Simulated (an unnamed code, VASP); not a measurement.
One calculation of C3F4, two programs

```xyz
28
Lattice="8.2820 0.0000 0.0000 0.0000 5.1400 0.0000 0.0000 0.0000 8.2680" Properties=species:S:1:pos:R:3 pbc="T T T"
C     0.0000    4.6918    6.2010
C     4.1410    3.0182    2.0670
C     0.0000    0.4482    2.0670
C     4.1410    2.1218    6.2010
C     7.8232    3.3981    5.7463
C     4.5998    4.3119    1.6123
C     3.6822    4.3119    2.5217
C     0.4588    3.3981    6.6557
C     0.4588    1.7419    2.5217
C     3.6822    0.8281    6.6557
C     4.5998    0.8281    5.7463
C     7.8232    1.7419    1.6123
F     0.7547    0.3901    5.4351
F     3.3863    2.1799    1.3011
F     4.8957    2.1799    2.8329
F     7.5273    0.3901    6.9669
F     7.5273    4.7499    2.8329
F     4.8957    2.9601    6.9669
F     3.3863    2.9601    5.4351
F     0.7547    4.7499    1.3011
F     7.0192    2.7514    4.9418
F     5.4038    4.9586    0.8078
F     2.8782    4.9586    3.3262
F     1.2628    2.7514    7.4602
F     1.2628    2.3886    3.3262
F     2.8782    0.1814    7.4602
F     5.4038    0.1814    4.9418
F     7.0192    2.3886    0.8078
```

Alike in both runs: task relaxation of cell and atoms; functional PBE; k mesh 2 × 4 × 2; occupations gaussian, width 0.1 eV; no spin polarisation.

```csv
,VASP,unnamed code
version,VASP 6.6.1,unnamed code
potentials or method,"VASP PAW PBE potentials, release 64 (C, F)","scalar-relativistic, plane waves, PAW"
plane-wave cutoff (eV),600,420
valence electrons in the cell,160,160
```

VASP gave:

```
gap on the k mesh at the Fermi level, each at its own relaxed structure (eV)  : 4.98
relaxed volume (Å³/atom)                                                      : 14.63
relaxed length of the cell vector where the two differ most in proportion (Å) : 5.369
```

Problem. What did the unnamed code give for the same quantities?

Solution. gap on the k mesh at the Fermi level, each at its own relaxed structure (eV): 5.00; relaxed volume (Å³/atom): 15.11; relaxed length of the cell vector where the two differ most in proportion (Å): 5.455.

Noted on VASP's run: the volume moved by over 15 %.

How long it took:

- unnamed code: 20 min of wall time on 1 thread of an Intel Xeon at 2.5 GHz (Skylake/Cascade Lake), started by `dft run input.yaml --threads 1 --pin off --max-ram 2560MiB --backend cpu --events-out ev --progress --plain --runs-dir out`.

Each time is that of a single run on a host shared with other jobs, which can slow it. The unnamed code's time covers its whole relaxation, of 13 steps. The unnamed code was a development build. These times show the scale of the cost.
